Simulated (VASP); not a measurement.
# PbS (Fm-3m) in VASP: single point with PBE+D3(BJ)

Aim: the single point of PbS with PBE+D3(BJ).

Program: VASP 6.6.1. These are calculated values, not measurements. Logs are shortened: lines on timing, memory, paths and dates and some standing lists are left out, and cuts for length are marked.

## 1. The cell of the first run

Symmetry: Fm-3m, No. 225, cubic system. Conventional cell: a = 5.934 Å, b = 5.934 Å, c = 5.934 Å, α = 90.00°, β = 90.00°, γ = 90.00°. Within 3.9 Å of Pb (site symmetry m-3m) lie 6 S at 2.97 Å. Within 3.9 Å of S (site symmetry m-3m) lie 6 Pb at 2.97 Å.

## 2. Single point, PBE+D3(BJ)

File INCAR:

```
SYSTEM = PbS
ALGO = Normal ; EDIFF = 1E-6
ENCUT = 500 ; GGA = PE
GGA_COMPAT = .FALSE. ; ISIF = 2
ISMEAR = 0 ; IVDW = 12
LASPH = .TRUE. ; LCHARG = .FALSE.
LREAL = .FALSE. ; LWAVE = .FALSE.
NBANDS = 17 ; NELM = 120
PREC = Accurate ; SIGMA = 0.02
```

File KPOINTS:

```
k-points
0
G
  10 10 10
  0 0 0
```

File POSCAR:

```
PbS
1.0
    0.0000000000      2.9671798643      2.9671798643
    2.9671798643      0.0000000000      2.9671798643
    2.9671798643      2.9671798643      0.0000000000
Pb S
1 1
Direct
    0.0000000000      0.0000000000      0.0000000000
    0.5000000000      0.5000000000      0.5000000000
```

Potentials or basis: VASP PAW PBE potentials, release 64 (Pb_d, S).

Command:

```console
$ cat potpaw_PBE.64/Pb_d/POTCAR potpaw_PBE.64/S/POTCAR > POTCAR
$ mpirun -np 1 vasp_std > vasp.out
```

OUTCAR:

```text
SYSTEM = PbS
   EDIFF = 1E-6
   ENCUT = 500
   GGA = PE
   ISIF = 2
   ISMEAR = 0
   IVDW = 12
   LASPH = .TRUE.
   LREAL = .FALSE.
   NELM = 120
   PREC = Accurate
 IVDW          = 12

 ion  position               nearest neighbor table
   1  0.000  0.000  0.000-   2 2.97   2 2.97   2 2.97   2 2.97   2 2.97   2 2.97
   2  0.500  0.500  0.500-   1 2.97   1 2.97   1 2.97   1 2.97   1 2.97   1 2.97

  LATTYP: Found a face centered cubic cell.
 ALAT       =     5.9343597286

  Lattice vectors:

 A1 = (   0.0000000000,   2.9671798643,   2.9671798643)
 A2 = (   2.9671798643,   0.0000000000,   2.9671798643)
 A3 = (   2.9671798643,   2.9671798643,   0.0000000000)

Analysis of symmetry for initial positions (statically):
=====================================================================
 Subroutine PRICEL returns:
 Original cell was already a primitive cell.

 Routine SETGRP: Setting up the symmetry group for a
 face centered cubic supercell.

 Subroutine GETGRP returns: Found 48 space group operations
 (whereof 48 operations were pure point group operations)
 out of a pool of 48 trial point group operations.

The static configuration has the point symmetry O_h .

Analysis of symmetry for dynamics (positions and initial velocities):
=====================================================================
 Subroutine PRICEL returns:
 Original cell was already a primitive cell.

 Routine SETGRP: Setting up the symmetry group for a
 face centered cubic supercell.

 Subroutine GETGRP returns: Found 48 space group operations
 (whereof 48 operations were pure point group operations)
 out of a pool of 48 trial point group operations.

The dynamic configuration has the point symmetry O_h .

 Subroutine INISYM returns: Found 48 space group operations
 (whereof 48 operations are pure point group operations),
 and found     1 'primitive' translations

----------------------------------------------------------------------------------------

                                     Primitive cell

  volume of cell :      52.2470

  direct lattice vectors                    reciprocal lattice vectors
     0.000000000  2.967179864  2.967179864    -0.168510176  0.168510176  0.168510176
     2.967179864  0.000000000  2.967179864     0.168510176 -0.168510176  0.168510176
     2.967179864  2.967179864  0.000000000     0.168510176  0.168510176 -0.168510176

  length of vectors
     4.196226006  4.196226006  4.196226006     0.291868186  0.291868186  0.291868186

  position of ions in fractional coordinates (direct lattice)
     0.000000000  0.000000000  0.000000000
     0.500000000  0.500000000  0.500000000

  ion indices of the primitive-cell ions
   primitive index   ion index
                 1           1
                 2           2

----------------------------------------------------------------------------------------

 KPOINTS: k-points

Automatic generation of k-mesh.
 Grid dimensions read from file:
 generate k-points for:   10   10   10

 Generating k-lattice:

  Cartesian coordinates                     Fractional coordinates (reciprocal lattice)
    -0.016851018  0.016851018  0.016851018     0.100000000  0.000000000  0.000000000
     0.016851018 -0.016851018  0.016851018     0.000000000  0.100000000  0.000000000
     0.016851018  0.016851018 -0.016851018     0.000000000  0.000000000  0.100000000

  Length of vectors
     0.029186819  0.029186819  0.029186819

  Shift w.r.t. Gamma in fractional coordinates (k-lattice)
     0.000000000  0.000000000  0.000000000

 Subroutine IBZKPT returns following result:
 ===========================================

 Found     47 irreducible k-points:

 Following reciprocal coordinates:
            Coordinates               Weight
  0.000000  0.000000  0.000000      1.000000
  0.100000  0.000000  0.000000      8.000000
  0.200000  0.000000  0.000000      8.000000
  0.300000  0.000000  0.000000      8.000000
  0.400000  0.000000  0.000000      8.000000
  0.500000  0.000000  0.000000      4.000000
[... 16 lines left out ...]
  0.300000  0.300000  0.000000      6.000000
  0.400000  0.300000  0.000000     24.000000
 [... further k-points ...]
   k-points           NKPTS =     47   k-points in BZ     NKDIM =     47   number of bands    NBANDS=     17
   number of dos      NEDOS =    301   number of ions     NIONS =      2
   total plane-waves  NPLWV =  32768
   dimension x,y,z NGX =    32 NGY =   32 NGZ =   32
   dimension x,y,z NGXF=    64 NGYF=   64 NGZF=   64
   ions per type =               1   1
   NGX,Y,Z   is equivalent  to a cutoff of  12.68, 12.68, 12.68 a.u.
   NGXF,Y,Z  is equivalent  to a cutoff of  25.36, 25.36, 25.36 a.u.
 SYSTEM =  PbS
   PREC   = accura    normal or accurate (medium, high low for compatibility)
   ISTART =      0    job   : 0-new  1-cont  2-samecut
   ICHARG =      2    charge: 1-file 2-atom 10-const
   ISPIN  =      1    spin polarized calculation?
   LNONCOLLINEAR =      F non collinear calculations
   LSORBIT =      F    spin-orbit coupling
   LASPH  =      T    aspherical Exc in radial PAW
   ENCUT  =  500.0 eV  36.75 Ry    6.06 a.u.   7.65  7.65  7.65*2*pi/ulx,y,z
   NELM   =    120;   NELMIN=  2; NELMDL= -5     # of ELM steps
   EDIFF  = 0.1E-05   stopping-criterion for ELM
   LREAL  =      F    real-space projection
   EDIFFG = 0.1E-04   stopping-criterion for IOM
   NSW    =      0    number of steps for IOM
   IBRION =     -1    ionic relax: 0-MD 1-quasi-New 2-CG
   NFREE  =      0    steps in history (QN), initial steepest desc. (CG)
   ISIF   =      2    stress and relaxation
   ISYM   =      2    0-nonsym 1-usesym 2-fastsym
   POTIM  = 0.5000    time-step for ionic-motion
   TEBEG  =    0.0;   TEEND  =   0.0 temperature during run
   PSTRESS=    0.0 pullay stress
   NELECT =      20.0000    total number of electrons
   NUPDOWN=      -1.0000    fix difference up-down
   EMIN   =  10.00;   EMAX   =-10.00  energy-range for DOS
   EFERMI =   0.00;   METHOD = LEGACY
   ISMEAR =     0;   SIGMA  =   0.02  broadening in eV -4-tet -1-fermi 0-gaus
   EFERMI_NEDOS =   21; number of points for ismear=-14 and -15
   IALGO  =     38    algorithm
   IMIX   =      4    mixing-type and parameters
     AMIX     =   0.40;   BMIX     =  1.00
     AMIX_MAG =   1.60;   BMIX_MAG =  1.00
  volume/ion in A,a.u.               =      26.12       176.29
  Fermi-wavevector in a.u.,A,eV,Ry     =   1.188678  2.246276 19.224431  1.412956
  Thomas-Fermi vector in A             =   2.324802
   LORBIT       =      0    0 simple, 1 ext, 2 COOP (PROOUT), +10 PAW based schemes
   GGA     = PE    functional components
   LHFCALC =     F    Hartree Fock is set to
   AEXX    =    0.0000 exact exchange contribution
   IVDW    =    12    specifies the selected vdW correction
   LEPSILON=     F    determine dielectric tensor
   LRPA    =     F    only Hartree local field effects (RPA)
 non-spin polarized calculation
 Gauss-broadening in eV      SIGMA  =   0.02
  energy-cutoff  :      500.00
  volume of cell :       52.25
 maximum number of plane-waves:      1363
   NGX = 15   NGY = 15   NGZ = 15

 number of electron      19.9999998 magnetization

 Free energy of the ion-electron system (eV)
  ---------------------------------------------------
  ext. energy  EPLUGINS =         0.00000000
  ---------------------------------------------------
  free energy    TOTEN  =        -8.75655840 eV

  energy without entropy =       -8.75655840  energy(sigma->0) =       -8.75655840

 E-fermi :   5.9193     XC(G=0):  -9.6753

 val. band max:        5.8029247948   @ k =   0.5000   0.0000   0.0000
 cond. band min:       6.1720072459   @ k =   0.5000   0.0000   0.0000
 fundamental gap:      0.3690824512
 Fermi energy:         5.9193370061

 k-point     1 :       0.0000    0.0000    0.0000
  band No.  band energies     occupation
      1     -11.0185      2.00000
      2     -11.0185      2.00000
      3     -11.0185      2.00000
      4     -11.0019      2.00000
      5     -11.0019      2.00000
      6      -7.7803      2.00000
[... 9 lines left out ...]
     16      12.5378      0.00000
     17      14.4663      0.00000

 k-point     2 :       0.1000    0.0000    0.0000
  band No.  band energies     occupation
      1     -11.0180      2.00000
      2     -11.0161      2.00000
      3     -11.0161      2.00000
      4     -11.0028      2.00000
      5     -11.0028      2.00000
      6      -7.6948      2.00000
[... 9 lines left out ...]
     16      12.7899      0.00000
     17      15.3031      0.00000

 k-point     3 :       0.2000    0.0000    0.0000
  band No.  band energies     occupation
      1     -11.0177      2.00000
      2     -11.0177      2.00000
      3     -11.0169      2.00000
      4     -10.9975      2.00000
      5     -10.9975      2.00000
      6      -7.4496      2.00000
[... 9 lines left out ...]
     16      13.3661      0.00000
     17      16.8724      0.00000

 k-point     4 :       0.3000    0.0000    0.0000
  band No.  band energies     occupation
      1     -11.0257      2.00000
      2     -11.0257      2.00000
      3     -11.0159      2.00000
      4     -10.9848      2.00000
      5     -10.9848      2.00000
      6      -7.0877      2.00000
[... 9 lines left out ...]
     16      14.2130      0.00000
     17      18.1770      0.00000
[... 343 lines left out ...]
      1     -11.0323      2.00000
      2     -11.0194      2.00000
      3     -11.0120      2.00000
      4     -10.9961      2.00000
      5     -10.9840      2.00000
      6      -6.9561      2.00000
[... 9 lines left out ...]
     16      15.6914      0.00000
     17      16.0672      0.00000

 k-point    23 :       0.3000    0.3000    0.0000
  band No.  band energies     occupation
      1     -11.0861      2.00000
      2     -11.0350      2.00000
      3     -10.9851      2.00000
      4     -10.9795      2.00000
      5     -10.9795      2.00000
      6      -6.8249      2.00000
[... 9 lines left out ...]
     16      16.3884      0.00000
     17      16.6831      0.00000

 k-point    24 :       0.4000    0.3000    0.0000
  band No.  band energies     occupation
      1     -11.1064      2.00000
      2     -11.0350      2.00000
      3     -10.9880      2.00000
      4     -10.9731      2.00000
      5     -10.9682      2.00000
      6      -6.5341      2.00000
[... 9 lines left out ...]
     16      16.8349      0.00000
     17      17.4242      0.00000

 [... further k-points ...]

------------------------ aborting loop because EDIFF is reached ----------------------------------------

 Edisp (eV)   -0.69338

 E8    (eV) :    -0.3122

  FORCE on cell =-STRESS in cart. coord.  units (eV):
  Direction    XX          YY          ZZ          XY          YZ          ZX
  --------------------------------------------------------------------------------------
  -------------------------------------------------------------------------------------
  Total      -0.02817    -0.02817    -0.02817     0.00000     0.00000    -0.00000
  in kB      -0.86377    -0.86377    -0.86377     0.00000     0.00000    -0.00000
  external pressure =       -0.86 kB  Pullay stress =        0.00 kB

 VOLUME and BASIS-vectors are now :
 -----------------------------------------------------------------------------
  energy-cutoff  :      500.00
  volume of cell :       52.25
      direct lattice vectors                 reciprocal lattice vectors
     0.000000000  2.967179864  2.967179864    -0.168510176  0.168510176  0.168510176
     2.967179864  0.000000000  2.967179864     0.168510176 -0.168510176  0.168510176
     2.967179864  2.967179864  0.000000000     0.168510176  0.168510176 -0.168510176

 POSITION                                       TOTAL-FORCE (eV/Angst)
 -----------------------------------------------------------------------------------
      0.00000      0.00000      0.00000        -0.000000      0.000000     -0.000000
      2.96718      2.96718      2.96718         0.000000     -0.000000      0.000000
 -----------------------------------------------------------------------------------
    total drift:                                0.000000     -0.000000     -0.000000

  FREE ENERGIE OF THE ION-ELECTRON SYSTEM (eV)
  ---------------------------------------------------
  free  energy   TOTEN  =        -9.4499352809 eV

  energy  without entropy=       -9.4499352809  energy(sigma->0) =       -9.44993528
```

It took 24 s on 1 thread of Intel Xeon (Emerald Rapids), shared host; peak memory 0.2 GiB.

What came out:

```
Free energy                : -9.4499 eV
Pressure                   : -0.1 GPa
Band gap on the k mesh     : 0.37 eV
Dispersion energy per atom : -0.347 eV
```

Caveat: spin-orbit coupling is left out, which moves the levels of the heavy elements. A k mesh can miss the band edges.
